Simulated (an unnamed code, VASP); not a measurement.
Two plane-wave programs on B4AsN3

File POSCAR:

```
B4AsN3
1.0
    2.7683323538      0.0000000000      0.0000000000
    0.0000000000      2.7683323538      0.0000000000
    0.0000000000      0.0000000000      7.8776882046
N B As
3 4 1
Direct
    0.0000000000      0.0000000000      0.2197269529
    0.5000000000      0.5000000000      0.0000000000
    0.0000000000      0.0000000000      0.7802730471
    0.0000000000      0.5000000000      0.1101634866
    0.5000000000      0.0000000000      0.8898365134
    0.0000000000      0.5000000000      0.6716191165
    0.5000000000      0.0000000000      0.3283808835
    0.5000000000      0.5000000000      0.5000000000
```

The input INCAR.step1:

```
ALGO = Normal ; EDIFF = 1E-5
ENCUT = 520 ; GGA = PE
GGA_COMPAT = F ; ISIF = 2
ISMEAR = 0 ; LASPH = T
LCHARG = F ; LREAL = F
LWAVE = T ; NBANDS = 26
NELM = 120 ; PREC = Accurate
SIGMA = 0.01
```

The input INCAR.step2:

```
ALGO = Normal ; EDIFF = 1E-6
ENCUT = 520 ; GGA = PE
GGA_COMPAT = F ; HFSCREEN = 0.2079
ISIF = 2 ; ISMEAR = 0
ISTART = 1 ; LASPH = T
LCHARG = F ; LHFCALC = T
LREAL = F ; LWAVE = F
NBANDS = 26 ; NELM = 120
PREC = Accurate ; PRECFOCK = Normal
SIGMA = 0.01
```

The input KPOINTS:

```
k-points
0
Gamma
  6 6 2
```

Input for the unnamed code:

```yaml
crystal:
  lattice:
    - [2.7683323538, 0.0, 0.0]
    - [0.0, 2.7683323538, 0.0]
    - [0.0, 0.0, 7.8776882046]
  atoms:
    - { symbol: "N", position: [0.0, 0.0, 0.2197269529] }
    - { symbol: B, position: [0.0, 0.5, 0.1101634866] }
    - { symbol: "N", position: [0.5, 0.5, 0.0] }
    - { symbol: B, position: [0.5, 0.0, 0.8898365134] }
    - { symbol: "N", position: [0.0, 0.0, 0.7802730471] }
    - { symbol: B, position: [0.0, 0.5, 0.6716191165] }
    - { symbol: As, position: [0.5, 0.5, 0.5] }
    - { symbol: B, position: [0.5, 0.0, 0.3283808835] }
kpoints:
  mp_grid: { grid: [6, 6, 2] }
  band_path:
    path:
      - [0.0, 0.0, 0.0]
      - [0.0, 0.5, 0.0]
      - [0.5, 0.5, 0.0]
      - [0.0, 0.0, 0.5]
      - [0.0, 0.5, 0.5]
      - [0.5, 0.5, 0.5]
    npoints: 1
hamiltonian:
  xc: hse06
scf:
  occupations: { method: fixed }
  n_extra_bands: 6
output:
  forces: true
  stress: true
  eigenvalues: true
```

Alike in both runs: task single point; functional HSE06; k mesh 6 × 6 × 2; no spin polarisation.

```csv
,VASP,unnamed code
version,VASP 6.6.1,unnamed code
potentials or method,"VASP PAW PBE potentials, release 64 (N, B, As)","plane waves, PAW"
plane-wave cutoff (eV),520,420
occupations,"gaussian, width 0.01 eV",fixed
valence electrons in the cell,32,42
```

VASP gave:

* gap on the k mesh at the Fermi level (eV): 1.02
* pressure (GPa): -2.8
* rms of the force components (eV/Å): 0.073

**Question.** Estimate the unnamed code's values.

**Answer.** gap on the k mesh at the Fermi level (eV): 1.02; pressure (GPa): -3.2; rms of the force components (eV/Å): 0.060.

VASP's potentials hold 32 valence electrons a cell and the unnamed code's 42, so a difference there can come from the potentials and not from the codes. The unnamed code's warnings: metallic iterate, stress exchange threshold loose, stress scf threshold loose.

Run times:

- unnamed code: 40 s of wall time on 4 threads of an Arm Neoverse V1, started by `dft run input.yaml --threads 4 --pin off --max-ram 6451MiB --backend cpu --events-out ev --progress --plain --runs-dir out`.

Each time is that of a single run on a shared host, so it is rough. A time includes anything else that the run computed. The unnamed code was a development build. These times show the scale of the cost.
